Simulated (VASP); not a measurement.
# Al in VASP: single point with PBE

Aim: the single point of Al with PBE.

All numbers are computed with VASP 6.6.1; they aren't measurements. Logs are shortened: lines on timing, memory, paths and dates and some standing lists are left out, and cuts for length are marked.

## Step 1: The cell of the first run

The cell holds a sublattice, 1 atom: a = 3.903 Å, b = 3.903 Å, c = 5.167 Å, α = 112.19°, β = 112.19°, γ = 90.00°.

## Step 2: Single point, PBE

INCAR

```
PREC = Accurate
ENCUT = 400
EDIFF = 1E-6
ISMEAR = 0
SIGMA = 0.1
LREAL = False
LASPH = True
NELM = 120
ALGO = Normal
ISIF = 2
LWAVE = False
LCHARG = False
GGA = PE
NBANDS = 8
GGA_COMPAT = False
```

KPOINTS

```
Automatic mesh
0
Gamma
  10 10 10
```

POSCAR

```
Al
1.0
    3.9030247000      0.0000000000      0.0000000000
    0.0000000000      3.9030247000      0.0000000000
   -1.9515123500     -1.9515123500      4.3676534900
Al
1
Direct
    0.0000000000      0.0000000000      0.0000000000
```

Potentials or basis: VASP PAW PBE potentials, release 64 (Al).

Run with:

```console
$ cat potpaw_PBE.64/Al/POTCAR > POTCAR
$ mpirun -np 1 vasp_std > vasp.out
```

OUTCAR:

```text
PREC = Accurate
   ENCUT = 400
   EDIFF = 1E-6
   ISMEAR = 0
   LREAL = False
   LASPH = True
   NELM = 120
   ISIF = 2
   GGA = PE

 ion  position               nearest neighbor table
   1  0.000  0.000  0.000-

  LATTYP: Found a body centered tetragonal cell.
 ALAT       =     3.9030247000
 C/A-ratio  =     2.2380865230

  Lattice vectors:

 A1 = (   1.9515123500,  -1.9515123500,  -4.3676534900)
 A2 = (  -1.9515123500,   1.9515123500,  -4.3676534900)
 A3 = (   1.9515123500,   1.9515123500,   4.3676534900)

Analysis of symmetry for initial positions (statically):
=====================================================================
 Subroutine PRICEL returns:
 Original cell was already a primitive cell.

 Routine SETGRP: Setting up the symmetry group for a
 body centered tetragonal supercell.

 Subroutine GETGRP returns: Found 16 space group operations
 (whereof 16 operations were pure point group operations)
 out of a pool of 16 trial point group operations.

The static configuration has the point symmetry D_4h.

Analysis of symmetry for dynamics (positions and initial velocities):
=====================================================================
 Subroutine PRICEL returns:
 Original cell was already a primitive cell.

 Routine SETGRP: Setting up the symmetry group for a
 body centered tetragonal supercell.

 Subroutine GETGRP returns: Found 16 space group operations
 (whereof 16 operations were pure point group operations)
 out of a pool of 16 trial point group operations.

The dynamic configuration has the point symmetry D_4h.

 Subroutine INISYM returns: Found 16 space group operations
 (whereof 16 operations are pure point group operations),
 and found     1 'primitive' translations

----------------------------------------------------------------------------------------

                                     Primitive cell

  volume of cell :      66.5351

  direct lattice vectors                    reciprocal lattice vectors
     3.903024700  0.000000000  0.000000000     0.256211548  0.000000000  0.114477946
     0.000000000  3.903024700  0.000000000     0.000000000  0.256211548  0.114477946
    -1.951512350 -1.951512350  4.367653490     0.000000000  0.000000000  0.228955892

  length of vectors
     3.903024700  3.903024700  5.166546033     0.280623515  0.280623515  0.228955892

  position of ions in fractional coordinates (direct lattice)
[... 78 lines left out ...]
   LREAL  =      F    real-space projection
   EDIFFG = 0.1E-04   stopping-criterion for IOM
   NSW    =      0    number of steps for IOM
   IBRION =     -1    ionic relax: 0-MD 1-quasi-New 2-CG
   NFREE  =      0    steps in history (QN), initial steepest desc. (CG)
   ISIF   =      2    stress and relaxation
   ISYM   =      2    0-nonsym 1-usesym 2-fastsym
   POTIM  = 0.5000    time-step for ionic-motion
   TEBEG  =    0.0;   TEEND  =   0.0 temperature during run
   PSTRESS=    0.0 pullay stress
   NELECT =       3.0000    total number of electrons
   NUPDOWN=      -1.0000    fix difference up-down
   EMIN   =  10.00;   EMAX   =-10.00  energy-range for DOS
   EFERMI =   0.00;   METHOD = LEGACY
   ISMEAR =     0;   SIGMA  =   0.10  broadening in eV -4-tet -1-fermi 0-gaus
   EFERMI_NEDOS =   21; number of points for ismear=-14 and -15
   IALGO  =     38    algorithm
   IMIX   =      4    mixing-type and parameters
     AMIX     =   0.40;   BMIX     =  1.00
     AMIX_MAG =   1.60;   BMIX_MAG =  1.00
  volume/ion in A,a.u.               =      66.54       449.00
  Fermi-wavevector in a.u.,A,eV,Ry     =   0.582682  1.101109  4.619428  0.339518
  Thomas-Fermi vector in A             =   1.627683
   LORBIT       =      0    0 simple, 1 ext, 2 COOP (PROOUT), +10 PAW based schemes
   GGA     = PE    functional components
   LHFCALC =     F    Hartree Fock is set to
   AEXX    =    0.0000 exact exchange contribution
   IVDW    =     0    specifies the selected vdW correction
   LEPSILON=     F    determine dielectric tensor
   LRPA    =     F    only Hartree local field effects (RPA)
 non-spin polarized calculation
 Gauss-broadening in eV      SIGMA  =   0.10
  energy-cutoff  :      400.00
  volume of cell :       66.54
 maximum number of plane-waves:      1230
 NGX is ok and might be reduce to    28
   NGX = 13   NGY = 13   NGZ = 17

 number of electron       3.0000000 magnetization

 Free energy of the ion-electron system (eV)
  ---------------------------------------------------
  ext. energy  EPLUGINS =         0.00000000
  ---------------------------------------------------
  free energy    TOTEN  =        -1.58880312 eV

  energy without entropy =       -1.58053311  energy(sigma->0) =       -1.58466811

 E-fermi :  -0.3966     XC(G=0):  -5.7386

 val. band max:       -0.3977605201   @ k =   0.5000   0.5000   0.0000
 cond. band min:      -0.3689959178   @ k =  -0.3000  -0.4000   0.1000
 fundamental gap:      0.0287646023
 Fermi energy:        -0.3966157698

 k-point     1 :       0.0000    0.0000    0.0000
  band No.  band energies     occupation
      1      -5.7786      2.00000
      2       1.4757      0.00000
      3       3.4792      0.00000
      4       3.4792      0.00000
      5       4.1062      0.00000
      6       6.0302      0.00000
      7       6.7166      0.00000
      8       8.4463      0.00000
[... 243 lines left out ...]
 k-point    24 :       0.4000    0.3000    0.0000
  band No.  band energies     occupation
      1      -3.7708      2.00000
      2      -0.4173      1.23018
      3       0.7346      0.00000
      4       1.1757      0.00000
      5       4.6517      0.00000
      6       5.5211      0.00000
      7       7.1008      0.00000
      8       8.4811      0.00000

 [... further k-points ...]

------------------------ aborting loop because EDIFF is reached ----------------------------------------

  FORCE on cell =-STRESS in cart. coord.  units (eV):
  Direction    XX          YY          ZZ          XY          YZ          ZX
  --------------------------------------------------------------------------------------
  -------------------------------------------------------------------------------------
  Total       -1.8647935     -1.8647935     -0.8030351      0.0000000      0.0000000      0.0000000
  in kB      -44.9045721    -44.9045721    -19.3372344      0.0000000      0.0000000      0.0000000
  external PRESSURE =     -36.3821262 kB  Pullay stress =       0.0000000 kB

 VOLUME and BASIS-vectors are now :
 -----------------------------------------------------------------------------
  energy-cutoff  :      400.00
  volume of cell :       66.54
      direct lattice vectors                 reciprocal lattice vectors
     3.903024700  0.000000000  0.000000000     0.256211548  0.000000000  0.114477946
     0.000000000  3.903024700  0.000000000     0.000000000  0.256211548  0.114477946
    -1.951512350 -1.951512350  4.367653490     0.000000000  0.000000000  0.228955892

 POSITION                                       TOTAL-FORCE (eV/Angst)
 -----------------------------------------------------------------------------------
      0.00000      0.00000      0.00000         0.000000      0.000000      0.000000
 -----------------------------------------------------------------------------------
    total drift:                                0.000000     -0.000000     -0.000000

  FREE ENERGIE OF THE ION-ELECTRON SYSTEM (eV)
  ---------------------------------------------------
  free  energy   TOTEN  =        -1.5888031158 eV

  energy  without entropy=       -1.5805331112  energy(sigma->0) =       -1.58466811
```

OSZICAR:

```text
N       E                     dE             d eps       ncg     rms          rms(c)
DAV:   1    -0.895493002531E+00   -0.89549E+00   -0.47339E+02  1632   0.131E+02
DAV:   2    -0.158271490143E+01   -0.68722E+00   -0.65718E+00  2128   0.103E+01
DAV:   3    -0.159426201625E+01   -0.11547E-01   -0.11420E-01  2144   0.123E+00
DAV:   4    -0.159434987804E+01   -0.87862E-04   -0.87827E-04  2528   0.122E-01
DAV:   5    -0.159435061405E+01   -0.73601E-06   -0.73598E-06  2176   0.750E-03    0.454E-01
DAV:   6    -0.159038764406E+01    0.39630E-02   -0.30586E-03  2016   0.212E-01    0.290E-01
DAV:   7    -0.158852108323E+01    0.18666E-02   -0.10092E-02  1856   0.378E-01    0.730E-02
DAV:   8    -0.158878546551E+01   -0.26438E-03   -0.49583E-04  2424   0.931E-02    0.113E-02
DAV:   9    -0.158879857842E+01   -0.13113E-04   -0.14256E-05  2352   0.167E-02    0.687E-03
DAV:  10    -0.158880322165E+01   -0.46432E-05   -0.75932E-06  2280   0.107E-02    0.147E-03
DAV:  11    -0.158880311581E+01    0.10584E-06   -0.75881E-08  1336   0.133E-03
   1 F= -.15888031E+01 E0= -.15846681E+01  d E =-.827000E-02
```

stdout:

```text
POSCAR found type information on POSCAR Al
 POSCAR found :  1 types and       1 ions
 scaLAPACK will be used
 LDA part: xc-table for (Slater+PW92), standard interpolation
 POSCAR, INCAR and KPOINTS ok, starting setup
 FFT: planning ... GRIDC
 FFT: planning ... GRID_SOFT
 FFT: planning ... GRID
 WAVECAR not read
 entering main loop
```

It took 47 s on 1 thread of Intel Xeon 8259CL, shared host; peak memory 0.18 GiB.

What came out:

```
Free energy            : -1.5888 eV
Pressure               : -3.6 GPa
Band gap on the k mesh : zero (an odd number of electrons rules out a gap without spin polarisation)
```

Stress tensor (GPa, compression positive):
```
-4.49  0.00  0.00
 0.00 -4.49  0.00
 0.00  0.00 -1.93
```
